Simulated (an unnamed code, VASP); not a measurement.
## One calculation of Sr, two programs

The input POSCAR:

```
Sr
1.0
    4.3100002207      0.0000000000      0.0000000000
   -2.1550001104      3.7325696814      0.0000000000
    0.0000000000      0.0000000000      6.9442500000
Sr
2
Direct
    0.3333333333      0.6666666667      0.2500000000
    0.6666666667      0.3333333333      0.7500000000
```

Contents of INCAR.step1:

```
SYSTEM = Sr
PREC = Accurate
ENCUT = 520
ISMEAR = 0
SIGMA = 0.15
LREAL = .FALSE.
LASPH = .TRUE.
NELM = 100
NBANDS = 17
GGA = PE
ALGO = Normal
EDIFF = 1E-4
LWAVE = .TRUE.
LCHARG = .FALSE.
```

File INCAR.step2:

```
SYSTEM = Sr
PREC = Accurate
ENCUT = 520
EDIFF = 1E-6
ISMEAR = 0
SIGMA = 0.15
LREAL = .FALSE.
LASPH = .TRUE.
NELM = 100
ALGO = Normal
ISIF = 2
LWAVE = .FALSE.
LCHARG = .TRUE.
METAGGA = R2SCAN
LMIXTAU = .TRUE.
LELF = .TRUE.
LVHAR = .TRUE.
NBANDS = 17
ISTART = 1
```

File KPOINTS:

```
Automatic mesh
0
G
  12 12 8
  0 0 0
```

Input for the unnamed code:

```yaml
crystal:
  lattice:
    - [4.3100002207, 0.0, 0.0]
    - [-2.1550001104, 3.7325696814, 0.0]
    - [0.0, 0.0, 6.94425]
  atoms:
    - { symbol: Sr, position: [0.3333333333, 0.6666666667, 0.25] }
    - { symbol: Sr, position: [0.6666666667, 0.3333333333, 0.75] }
basis:
  ecutwfc: 500
kpoints:
  mp_grid: { grid: [12, 12, 8] }
hamiltonian:
  xc: r2scan
scf:
  occupations: { method: gaussian, width: 0.15 }
output:
  forces: true
  stress: true
  eigenvalues: true
  write_density: true
  write_potential: true
  elf: true
  volumetric_format: npy
```

Change from the starting cell: strain -0.0150 x Voigt [0, 0, 1, 0, 0, 0], atoms carried along.

Alike in both runs: task single point; functional r2SCAN; k mesh 12 × 12 × 8; occupations gaussian, width 0.15 eV; no spin polarisation.

```csv
,VASP,unnamed code
version,VASP 6.6.1,unnamed code
potentials or method,"VASP PAW PBE potentials, release 64 (Sr_sv)","scalar-relativistic, plane waves, PAW"
plane-wave cutoff (eV),520,500
valence electrons in the cell,20,20
```

|  | VASP | unnamed code | unnamed code less VASP |
| --- | --- | --- | --- |
| gap on the k mesh at the Fermi level (eV) | none | none | - |
| pressure (GPa) | 0.3 | 0.3 | -0.02 |
| traceless stress, the component that is largest in VASP (GPa) | 0.36 | 0.36 | -0.002 |

VASP's potentials were made for PBE, not for r2SCAN. A gap of «none» marks a metal or a gap that the smearing closes. With one functional, cell and mesh, what is left measures potentials, basis and numerics.

Run times:

|  | unnamed code | VASP |
| --- | --- | --- |
| wall time | 30 s | not given |
| run on | 1 thread | 1 core |
| processor | Arm Neoverse V1 | Intel Xeon Platinum 8488C (Sapphire Rapids) |
| launch command | `dft run input.yaml --threads 1 --pin off --max-ram 2560MiB --backend cpu --events-out ev --progress --plain --runs-dir out` | `mpirun -np 1 vasp_std > vasp.out` |

Each time is that of a single run on a host shared with other jobs, which can slow it. A run may also have computed things that aren't shown. The unnamed code was a development build. These times show the scale of the cost.
